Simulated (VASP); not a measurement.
# CdSe (F-43m) in VASP: notebook

Runs on CdSe. Level: LDA. Tasks: elastic constants.

All numbers are computed with VASP 6.6.1; they aren't measurements. Logs are shortened: lines on timing, memory, paths and dates and some standing lists are left out, and cuts for length are marked.

**1. The cell of the first run**

Symmetry: F-43m, No. 216, cubic system. Conventional cell: a = 5.818 Å, b = 5.818 Å, c = 5.818 Å, α = 90.00°, β = 90.00°, γ = 90.00°. Cd (site symmetry -43m) has 4 Se at 2.52 Å within 3.3 Å. Se (site symmetry -43m) has 4 Cd at 2.52 Å within 3.3 Å.

**2. Elastic constants, LDA**

INCAR reads:

```
SYSTEM = CdSe
  PREC = Accurate
  ENCUT = 600
  EDIFF = 1E-8
  ISMEAR = 0
  SIGMA = 0.01
  LREAL = .FALSE.
  LASPH = .TRUE.
  NELM = 60
  ALGO = Normal
  ISIF = 3
  LWAVE = .FALSE.
  LCHARG = .TRUE.
  NBANDS = 16
  IBRION = 6
  NFREE = 2
  POTIM = 0.015
  NSW = 1
```

KPOINTS reads:

```
regular mesh
0
G
  6 6 6
  0 0 0
```

POSCAR reads:

```
CdSe
1.0
    0.0000000000      2.9091434312      2.9091434312
    2.9091434312      0.0000000000      2.9091434312
    2.9091434312      2.9091434312      0.0000000000
Cd Se
1 1
Direct
    0.0000000000      0.0000000000      0.0000000000
    0.7500000000      0.7500000000      0.7500000000
```

Potentials or basis: VASP PAW LDA potentials, release 64 (Cd, Se).

Run with:

```
> cat potpaw_LDA.64/Cd/POTCAR potpaw_LDA.64/Se/POTCAR > POTCAR
> mpirun -np 1 vasp_std > vasp.out
```

OUTCAR:

```text
SYSTEM = CdSe
   PREC = Accurate
   ENCUT = 600
   EDIFF = 1E-8
   ISMEAR = 0
   LREAL = .FALSE.
   LASPH = .TRUE.
   NELM = 60
   ISIF = 3
   IBRION = 6
   NFREE = 2
   POTIM = 0.015
   NSW = 1

 ion  position               nearest neighbor table
   1  0.000  0.000  0.000-   2 2.52   2 2.52   2 2.52   2 2.52
   2  0.750  0.750  0.750-   1 2.52   1 2.52   1 2.52   1 2.52

  LATTYP: Found a face centered cubic cell.
 ALAT       =     5.8182868624

  Lattice vectors:

 A1 = (   0.0000000000,   2.9091434312,   2.9091434312)
 A2 = (   2.9091434312,   0.0000000000,   2.9091434312)
 A3 = (   2.9091434312,   2.9091434312,   0.0000000000)

Analysis of symmetry for initial positions (statically):
=====================================================================
 Subroutine PRICEL returns:
 Original cell was already a primitive cell.

 Routine SETGRP: Setting up the symmetry group for a
 face centered cubic supercell.

 Subroutine GETGRP returns: Found 24 space group operations
 (whereof 24 operations were pure point group operations)
 out of a pool of 48 trial point group operations.

The static configuration has the point symmetry T_d .

Analysis of symmetry for dynamics (positions and initial velocities):
=====================================================================
 Subroutine PRICEL returns:
 Original cell was already a primitive cell.

 Routine SETGRP: Setting up the symmetry group for a
 face centered cubic supercell.

 Subroutine GETGRP returns: Found 24 space group operations
 (whereof 24 operations were pure point group operations)
 out of a pool of 48 trial point group operations.

The dynamic configuration has the point symmetry T_d .

 Subroutine INISYM returns: Found 24 space group operations
 (whereof 24 operations are pure point group operations),
 and found     1 'primitive' translations

----------------------------------------------------------------------------------------

                                     Primitive cell

  volume of cell :      49.2408

  direct lattice vectors                    reciprocal lattice vectors
     0.000000000  2.909143431  2.909143431    -0.171871897  0.171871897  0.171871897
     2.909143431  0.000000000  2.909143431     0.171871897 -0.171871897  0.171871897
     2.909143431  2.909143431  0.000000000     0.171871897  0.171871897 -0.171871897

  length of vectors
     4.114150095  4.114150095  4.114150095     0.297690858  0.297690858  0.297690858

  position of ions in fractional coordinates (direct lattice)
     0.000000000  0.000000000  0.000000000
     0.750000000  0.750000000  0.750000000

  ion indices of the primitive-cell ions
   primitive index   ion index
                 1           1
                 2           2

----------------------------------------------------------------------------------------

 KPOINTS: regular mesh

Automatic generation of k-mesh.
 Grid dimensions read from file:
 generate k-points for:    6    6    6

 Generating k-lattice:
[... 94 lines left out ...]

 number of electron      18.0000000 magnetization

 Free energy of the ion-electron system (eV)
  ---------------------------------------------------
  ext. energy  EPLUGINS =         0.00000000
  ---------------------------------------------------
  free energy    TOTEN  =        -6.63771984 eV

  energy without entropy =       -6.63771984  energy(sigma->0) =       -6.63771984

------------------------ aborting loop because EDIFF is reached ----------------------------------------

  FORCE on cell =-STRESS in cart. coord.  units (eV):
  Direction    XX          YY          ZZ          XY          YZ          ZX
  --------------------------------------------------------------------------------------
  -------------------------------------------------------------------------------------
  Total        2.3647765      2.3647765      2.3647765      0.0000000     -0.0000000     -0.0000000
  in kB       76.9440944     76.9440944     76.9440944      0.0000000     -0.0000000     -0.0000000
  external PRESSURE =      76.9440944 kB  Pullay stress =       0.0000000 kB
[... 89 lines left out ...]
  FREE ENERGIE OF THE ION-ELECTRON SYSTEM (eV)
  ---------------------------------------------------
  free  energy   TOTEN  =        -6.5987953207 eV

  energy  without entropy=       -6.5987953207  energy(sigma->0) =       -6.59879532

[... ionic steps 4 to 14 ...]

--------------------------------------- Ionic step       15  -------------------------------------------

 number of electron      18.0000001 magnetization

------------------------ aborting loop because EDIFF is reached ----------------------------------------
[... 67 lines left out ...]
--------------------------------------- Ionic step       17  -------------------------------------------

 number of electron      17.9999999 magnetization

 Free energy of the ion-electron system (eV)
  ---------------------------------------------------
  ext. energy  EPLUGINS =         0.00000000
  ---------------------------------------------------
  free energy    TOTEN  =        -6.63686992 eV

  energy without entropy =       -6.63686992  energy(sigma->0) =       -6.63686992

 E-fermi :   2.0826     XC(G=0):  -9.8910

 val. band max:        2.0175409941   @ k =   0.0000   0.0000   0.0000
 cond. band min:       2.6415612263   @ k =   0.0000   0.0000   0.0000
 fundamental gap:      0.6240202322
 Fermi energy:         2.0826254427

 k-point     1 :       0.0000    0.0000    0.0000
  band No.  band energies     occupation
      1     -11.4884      2.00000
      2      -6.5323      2.00000
      3      -6.5194      2.00000
      4      -6.5066      2.00000
      5      -5.9765      2.00000
      6      -5.9763      2.00000
[... 433 lines left out ...]
      3      -6.3122      2.00000
      4      -6.0263      2.00000
      5      -5.9345      2.00000
      6      -5.5601      2.00000
[... 8 lines left out ...]
     15      14.1268      0.00000
     16      14.6561      0.00000

 [... further k-points ...]

------------------------ aborting loop because EDIFF is reached ----------------------------------------

  FORCE on cell =-STRESS in cart. coord.  units (eV):
  Direction    XX          YY          ZZ          XY          YZ          ZX
  --------------------------------------------------------------------------------------
  -------------------------------------------------------------------------------------
  Total        2.3651481      2.3686165      2.3686165      0.0000000     -0.1741546      0.0000000
  in kB       76.9561855     77.0690376     77.0690376      0.0000000     -5.6665680      0.0000000
  external PRESSURE =      77.0314203 kB  Pullay stress =       0.0000000 kB
[... 17 lines left out ...]
  FREE ENERGIE OF THE ION-ELECTRON SYSTEM (eV)
  ---------------------------------------------------
  free  energy   TOTEN  =        -6.6368699232 eV

  energy  without entropy=       -6.6368699232  energy(sigma->0) =       -6.63686992

 INTERNAL STRAIN TENSORS FROM STRAINED CELLS
 ============================================

 INTERNAL STRAIN TENSOR FOR ION    1 for displacements in x,y,z  (eV/Angst):
          X           Y           Z          XY          YZ          ZX
  --------------------------------------------------------------------------------
  x    -0.00000     0.00000     0.00000     0.00000   -11.57941     0.00000
  y     0.00000    -0.00000     0.00000     0.00000    -0.00000   -11.57928
  z     0.00000    -0.00000    -0.00000   -11.58029    -0.00000    -0.00000

 INTERNAL STRAIN TENSORS FROM DISPLACED ATOMS
 ============================================

 INTERNAL STRAIN TENSOR FOR ION    1 for displacements in x,y,z  (eV/Angst):
          X           Y           Z          XY          YZ          ZX
  --------------------------------------------------------------------------------
  x     0.00000    -0.00000    -0.00000     0.00000   -11.60075     0.00000
  y    -0.00000     0.00000    -0.00000     0.00000     0.00000   -11.60075
  z    -0.00000    -0.00000     0.00000   -11.60075     0.00000     0.00000

 INTERNAL STRAIN TENSOR FOR ION    2 for displacements in x,y,z  (eV/Angst):
          X           Y           Z          XY          YZ          ZX
  --------------------------------------------------------------------------------
  x    -0.00000    -0.00000    -0.00000     0.00000    11.60438     0.00000
  y     0.00000     0.00000     0.00000     0.00000     0.00000    11.60438
  z    -0.00000    -0.00000    -0.00000    11.60438     0.00000     0.00000

 Eigenvectors and eigenvalues of the dynamical matrix
 ----------------------------------------------------

   1 f  =    6.306071 THz    39.622215 2PiTHz  210.347900 cm-1    26.079804 meV
             X         Y         Z           dx          dy          dz
      0.000000  0.000000  0.000000     0.000000    0.642213    0.000000
      4.363715  4.363715  4.363715     0.000000   -0.766527    0.000000
[... 21 lines left out ...]
   6 f/i=    0.001055 THz     0.006629 2PiTHz    0.035193 cm-1     0.004363 meV
             X         Y         Z           dx          dy          dz
      0.000000  0.000000  0.000000     0.000000    0.000000    0.766527
      4.363715  4.363715  4.363715     0.000000    0.000000    0.642213

--------------------------------------------------------------------------------------------------------

 ELASTIC MODULI CONTR FROM IONIC RELAXATION (kBar)
 Direction    XX          YY          ZZ          XY          YZ          ZX
 --------------------------------------------------------------------------------
 XX          -0.0000     -0.0000     -0.0000      0.0000      0.0000     -0.0000
 YY          -0.0000     -0.0000     -0.0000      0.0000      0.0000     -0.0000
 ZZ          -0.0000     -0.0000     -0.0000      0.0000      0.0000     -0.0000
 XY           0.0000      0.0000      0.0000   -580.4474     -0.0000      0.0000
 YZ           0.0000      0.0000      0.0000     -0.0000   -580.4474     -0.0000
 ZX          -0.0000     -0.0000     -0.0000      0.0000     -0.0000   -580.4474
 --------------------------------------------------------------------------------

 TOTAL ELASTIC MODULI (kBar)
 Direction    XX          YY          ZZ          XY          YZ          ZX
 --------------------------------------------------------------------------------
 XX         908.7397    809.8135    809.8135     -0.0000     -0.0000     -0.0000
 YY         809.8135    908.7397    809.8135     -0.0000     -0.0000      0.0000
 ZZ         809.8135    809.8135    908.7397     -0.0000      0.0000      0.0000
 XY          -0.0000     -0.0000     -0.0000    170.5621     -0.0000      0.0000
 YZ          -0.0000     -0.0000      0.0000     -0.0000    170.5621     -0.0000
 ZX          -0.0000      0.0000      0.0000      0.0000     -0.0000    170.5621
 --------------------------------------------------------------------------------
```

Wall time 4.8 min (1 thread of Intel Xeon 6975P-C (Granite Rapids), shared host); peak memory 0.27 GiB.

Results:

```yaml
Elastic_constants_C11_C12_C44: 99, 89, 17 GPa
Voigt_bulk_modulus: 92 GPa
Highest_phonon_frequency_at_Γ_LO-TO_splitting_left_out: 210 cm⁻¹
```

Phonon frequencies in cm⁻¹ (negative: imaginary):
| q point | frequencies |
| --- | --- |
| (0.000, 0.000, 0.000) | 0 0 0 210 210 210 |

Elastic tensor in Voigt notation (GPa, in the Cartesian axes of the cell as first typed):
```
99 89 89  0  0  0
89 99 89  0  0  0
89 89 99  0  0  0
 0  0  0 17  0  0
 0  0  0  0 17  0
 0  0  0  0  0 17
```

Clamped-ion elastic tensor (GPa):
```
99 89 89  0  0  0
89 99 89  0  0  0
89 89 99  0  0  0
 0  0  0 75  0  0
 0  0  0  0 75  0
 0  0  0  0  0 75
```

Note on the elastic constants: the cell is under a pressure of 7.7 GPa, the mean of the first three numbers on the first "in kB" line of OUTCAR. VASP's IBRION = 6 tables leave the pressure out of the nine constants of the upper-left block (C11, C12, …, C33). This is a convention, and it matters only for a stressed cell: the moduli and the test of stability need the slopes of stress against strain, which include it. So 7.7 GPa was added to those nine, and the others, such as C44, are unchanged. That makes C11 99 GPa in place of 91, and the Voigt bulk modulus 92 GPa in place of 84. The table in the OUTCAR excerpt is as VASP printed it.

Caveat: the cell is under stress, which shifts elastic constants.

**3. Elastic constants, LDA**

This run uses another cell than the first one, of 25.53 Å³/atom, 1.037 times its volume.

INCAR reads:

```
SYSTEM = CdSe
ALGO = Normal ; EDIFF = 1E-8
ENCUT = 600 ; GGA = CA
IBRION = 6 ; ISIF = 3
ISMEAR = 0 ; LASPH = .TRUE.
LCHARG = .FALSE. ; LREAL = .FALSE.
LWAVE = .FALSE. ; NBANDS = 16
NELM = 100 ; NFREE = 2
NSW = 1 ; POTIM = 0.015
PREC = Accurate ; SIGMA = 0.01
```

KPOINTS reads:

```
k-points
0
G
  6 6 6
  0 0 0
```

POSCAR reads:

```
CdSe
1.0
    0.0000000000      2.9446772532      2.9446772532
    2.9446772532      0.0000000000      2.9446772532
    2.9446772532      2.9446772532      0.0000000000
Cd Se
1 1
Direct
    0.0000000000      0.0000000000      0.0000000000
    0.7500000000      0.7500000000      0.7500000000
```

Potentials or basis: VASP PAW LDA potentials, release 64 (Cd, Se).

Run with:

```
> cat potpaw_LDA.64/Cd/POTCAR potpaw_LDA.64/Se/POTCAR > POTCAR
> mpirun -np 1 vasp_std > vasp.out
```

Run time: 4.5 min. Hardware: 1 thread of Intel Xeon 6975P-C (Granite Rapids), shared host; peak memory 0.26 GiB.

Results (log left out):

```
Elastic constants C11, C12, C44                         : 88, 74, 20 GPa
Voigt bulk modulus                                      : 79 GPa
Highest phonon frequency at Γ, LO-TO splitting left out : 198 cm⁻¹
```

Phonon frequencies in cm⁻¹ (negative: imaginary):
| q point | frequencies |
| --- | --- |
| (0.000, 0.000, 0.000) | 0 0 0 198 198 198 |

Elastic tensor in Voigt notation (GPa, in the Cartesian axes of the cell as first typed):
```
88 74 74  0  0  0
74 88 74  0  0  0
74 74 88  0  0  0
 0  0  0 20  0  0
 0  0  0  0 20  0
 0  0  0  0  0 20
```

Clamped-ion elastic tensor (GPa):
```
88 74 74  0  0  0
74 88 74  0  0  0
74 74 88  0  0  0
 0  0  0 66  0  0
 0  0  0  0 66  0
 0  0  0  0  0 66
```

Note on the elastic constants: here the cell is under a pressure of 4.6 GPa, so 4.6 GPa was added to the nine constants of the upper-left block (C11, C12, …, C33). That makes C11 88 GPa in place of 83, and the Voigt bulk modulus 79 GPa in place of 74.

Caveat: the cell is under stress, which shifts elastic constants.
